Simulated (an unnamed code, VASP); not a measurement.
# ScHg in VASP and in the unnamed code

```
Sc Hg
1.0
     3.52579    0.00000    0.00000
     0.00000    3.52579    0.00000
     0.00000    0.00000    3.52579
Sc Hg
1 1
Direct
  0.50000 0.50000 0.50000
  0.00000 0.00000 0.00000
```

Change from the starting cell: volume scaled by 1.04, crystal datasets.

Alike in both runs: task electric field gradients; functional PBEsol; k mesh 12 × 12 × 12; occupations fermi-dirac, width 0.08 eV; no spin polarisation.

```csv
,VASP,unnamed code
version,VASP 6.6.1,unnamed code
potentials or method,"VASP PAW PBE potentials, release 64 (Sc_sv, Hg), cutoff 520 eV","all-electron PAW with datasets made for the crystal, scalar-relativistic"
```

```csv
,VASP,unnamed code,unnamed code less VASP
pressure (GPa),-3.8,-3.9,-0.12
```

VASP's potentials were made for PBE, not for PBEsol. The unnamed code ran all-electron here, and VASP with PAW potentials.

Neither program's run includes spin-orbit coupling.

Run times:

|  | VASP | unnamed code |
| --- | --- | --- |
| wall time | not given | 12 s |
| run on | 1 core | 1 thread |
| processor | Intel Xeon 8259CL | Arm Neoverse V2 |
| launch command | `mpirun -np 1 vasp_std > vasp.out` | `dft run input.yaml --threads 1 --pin off --max-ram 3072MiB --backend cpu --events-out ev --progress --plain --runs-dir out` |

Each time is that of a single run on a host shared with other jobs, which can slow it. A run may also have computed things that aren't shown. The unnamed code was a development build.
